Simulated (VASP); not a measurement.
SrCr:

```
CELL_PARAMETERS angstrom
3.28292 0.00000 0.00000
0.00000 3.28292 0.00000
0.00000 0.00000 4.30297
ATOMIC_POSITIONS crystal
Sr 0.50000 0.50000 0.50000
Cr 0.00000 0.00000 0.00000
```

- Program: VASP 6.6.1
- Task: relaxation of cell and atoms
- Functional: PBE
- Potentials or basis: VASP PAW PBE potentials, release 64 (Sr_sv, Cr_sv)
- Cutoff: 700 eV
- k mesh: 6 × 6 × 4
- Occupations: gaussian, width 0.1 eV
- Spin: collinear spin, ferromagnetic start
- Starting moments: [0.0, 4.1] μB

At the start: pressure 11.0 GPa; volume 23.19 Å³/atom.

Problem. How do energy, volume and symmetry change on relaxing?

Solution. Over 10 steps the energy falls by 299.7 meV/atom and the volume is 32.32 Å³/atom (+39.4 %); space group P4/mmm (No. 123, to 0.1 Å) before, Pm-3m (No. 221, to 0.1 Å); moment 4.97 μB per cell.

The path:
```tsv
step	energy change (eV)	largest force (eV/Å)	pressure (GPa)	volume (Å³)
1	0.0000	0.0000	10.98	46.38
2	-0.4276	0.0000	2.50	57.87
3	-0.4754	0.0000	0.11	63.38
4	-0.4761	0.0000	-0.14	64.17
5	-0.5071	0.0000	-0.26	64.39
6	-0.5787	0.0000	-0.22	64.74
7	-0.5003	0.0000	0.51	63.74
8	-0.5975	0.0000	-0.03	64.70
9	-0.5992	0.0000	0.07	64.62
10	-0.5994	0.0000	0.05	64.64
```

Final structure:
```
Sr Cr
1.0
     3.99486    0.00000    0.00000
     0.00000    3.99486    0.00000
     0.00000    0.00000    4.05052
Sr Cr
1 1
Direct
  0.50000 0.50000 0.50000
  0.00000 0.00000 0.00000
```

Caveat: the k points lie up to 0.39 Å⁻¹ apart in the final cell; the volume moved by over 15 % at a fixed basis, so the end points are rough.

Time and hardware: the PBE cell relaxation behind this (2 atoms in its input) took 15 min on one MPI rank of Intel Xeon Platinum 8259CL (Skylake/Cascade Lake). Command: `mpirun -np 1 vasp_std > vasp.out`. The host was shared with other jobs.
